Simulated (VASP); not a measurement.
HCl, 8 atoms in the cell. The typed cell holds 8 atoms: a = 6.591 Å, b = 6.587 Å, c = 3.803 Å, α = 90.02°, β = 90.03°, γ = 70.50°. 

* Program: VASP 6.6.1
* Task: single point
* Functional: PBE
* Potentials or basis: VASP PAW PBE potentials, release 64 (H, Cl)
* Cutoff: 400 eV
* k mesh: 1 × 1 × 1
* Occupations: gaussian, width 0.02 eV
* Spin: no spin polarisation
* Dipole correction: no
* Further INCAR settings: ALGO = Normal; EDIFF = 1e-06; NBANDS = 26

Potentials or basis: VASP PAW PBE potentials, release 64 (H, Cl).

The run is started by

```console
$ cat potpaw_PBE.64/H/POTCAR potpaw_PBE.64/Cl/POTCAR > POTCAR
$ mpirun -np 1 vasp_gam > vasp.out
```

Hardware: 1 thread of Intel Xeon 8481C, on a shared host.

**Question.** How long does it take, and how much memory?

**Answer.** Run time: 15 s on 1 thread of Intel Xeon 8481C (shared host), peak memory 0.21 GiB. Counts: scf iterations 16, k points 1.
